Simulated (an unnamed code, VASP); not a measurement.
## One calculation of Pt, two programs

The input POSCAR:

```
Pt
1.0
    0.0000000000      2.7314125730      2.7314125730
    2.7314125730      0.0000000000      2.7314125730
    2.7314125730      2.7314125730      0.0000000000
Pt
2
Direct
    0.1250000000      0.1250000000      0.1250000000
    0.8750000000      0.8750000000      0.8750000000
```

INCAR.step1

```
PREC     = Accurate       # precision mode
ENCUT    = 600            # plane-wave cutoff, eV
ISMEAR   = -1             # smearing method
SIGMA    = 0.1            # smearing width, eV
LREAL    = False          # projectors in reciprocal space
LASPH    = True           # aspherical terms in the spheres
NELM     = 60             # most SCF steps
GGA      = PE             # functional
ALGO     = Normal         # electronic algorithm
EDIFF    = 1E-4           # SCF threshold, eV
LWAVE    = True           # write WAVECAR
LCHARG   = False          # write CHGCAR
```

The input INCAR.step2:

```
PREC     = Accurate       # precision mode
ENCUT    = 600            # plane-wave cutoff, eV
EDIFF    = 1E-6           # SCF threshold, eV
ISMEAR   = -1             # smearing method
SIGMA    = 0.1            # smearing width, eV
LREAL    = False          # projectors in reciprocal space
LASPH    = True           # aspherical terms in the spheres
NELM     = 60             # most SCF steps
ALGO     = Normal         # electronic algorithm
ISIF     = 3              # what is computed and relaxed
LWAVE    = False          # write WAVECAR
LCHARG   = False          # write CHGCAR
METAGGA  = R2SCAN         # meta-GGA
LMIXTAU  = True         
IBRION   = 2              # ionic algorithm
NSW      = 80             # ionic steps
EDIFFG   = -0.01          # ionic threshold
ISTART   = 1
```

File KPOINTS:

```
regular mesh
0
Gamma
  10 10 10
```

Input for the unnamed code:

```yaml
crystal:
  lattice:
    - [0.0, 2.731412573, 2.731412573]
    - [2.731412573, 0.0, 2.731412573]
    - [2.731412573, 2.731412573, 0.0]
  atoms:
    - { symbol: Pt, position: [0.125, 0.125, 0.125] }
    - { symbol: Pt, position: [0.875, 0.875, 0.875] }
hamiltonian:
  xc: r2scan
  pseudopotentials:
    kind: paw
    paw:
      Pt: "pseudopotentials/Pt.paw"
basis:
  ecutwfc: 500
  fft_grid_basis: typed
kpoints:
  mp_grid: { grid: [10, 10, 10], shift: [0, 0, 0] }
magnetization:
  spin_polarized: false
scf:
  occupations: { method: fermi_dirac, width: 0.1 }
relax:
  max_steps: 60
  f_tol: 0.01
  cell: {}
```

Alike in both runs: task relaxation of cell and atoms; functional r2SCAN; k mesh 10 × 10 × 10; occupations fermi-dirac, width 0.1 eV; no spin polarisation.

```csv
,VASP,unnamed code
version,VASP 6.6.1,unnamed code
potentials or method,"VASP PAW PBE potentials, release 64 (Pt), cutoff 600 eV","plane waves (500 eV) with PAW, scalar-relativistic"
valence electrons in the cell,20,36
```

The unnamed code gave:

```
relaxed volume (Å³/atom)                                     : 23.45
relaxed cell length with the largest relative difference (Å) : 4.048
```

**Question.** Estimate VASP's values.

**Answer.** Relaxed volume (Å³/atom): 23.46; relaxed cell length with the largest relative difference (Å): 4.049.

VASP's potentials were made for PBE, not for r2SCAN. VASP's potentials hold 20 valence electrons a cell and the unnamed code's 36, so a difference there can come from the potentials and not from the codes.

Neither program's run includes spin-orbit coupling. Noted on VASP's run: the volume moved by over 15 %.

Run times:

- unnamed code: 34 s of wall time on 1 thread of an Intel Xeon Platinum 8259CL (Skylake/Cascade Lake), started by `dft run input.yaml --threads 1 --pin off --max-ram 3584MiB --backend cpu --events-out ev --progress --plain --runs-dir out`.

Each time is that of a single run on a shared host, so it is rough. The unnamed code's time covers its whole relaxation, of 5 steps. The unnamed code was a development build.
